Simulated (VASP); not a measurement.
Here is a VASP 6.6.1 calculation.

The input INCAR:

```
PREC = Accurate
ENCUT = 520
EDIFF = 1E-6
ISMEAR = 0
SIGMA = 0.02
LREAL = F
LASPH = T
NELM = 120
ALGO = Normal
ISIF = 2
LWAVE = F
LCHARG = F
LDIPOL = T
IDIPOL = 3
DIPOL = 0.5 0.5 0.500
GGA = PE
NBANDS = 11
GGA_COMPAT = F
NELMDL = -8
```

The input KPOINTS:

```
Automatic mesh
0
Gamma
  9 9 1
```

The input POSCAR:

```
MgO
1.0
    3.2220000000      0.0000000000      0.0000000000
   -1.6110000000      2.7903338510      0.0000000000
    0.0000000000      0.0000000000     28.0000000000
Mg O
1 1
Direct
    0.3333333333      0.6666666667      0.5101964286
    0.6666666667      0.3333333333      0.4898035714
```

Potentials or basis: VASP PAW PBE potentials, release 64 (Mg, O).

The run is started by

```console
$ cat potpaw_PBE.64/Mg/POTCAR potpaw_PBE.64/O/POTCAR > POTCAR
$ mpirun -np 1 vasp_std > vasp.out
```

Task: What does it give for the largest force?

Result: 2.610 eV/Å.

Task: Predict the band gap on the k mesh.

Result: 1.59 eV.

Forces on the atoms (eV/Å):
```
Mg   0.000  0.000 -2.610
O    0.000  0.000  2.610
```

Time and hardware: the PBE single point behind this (2 atoms in its input) needed 64 s (wall time) on one MPI rank of Intel Xeon (Emerald Rapids). The host was shared with other jobs, which can slow a run.
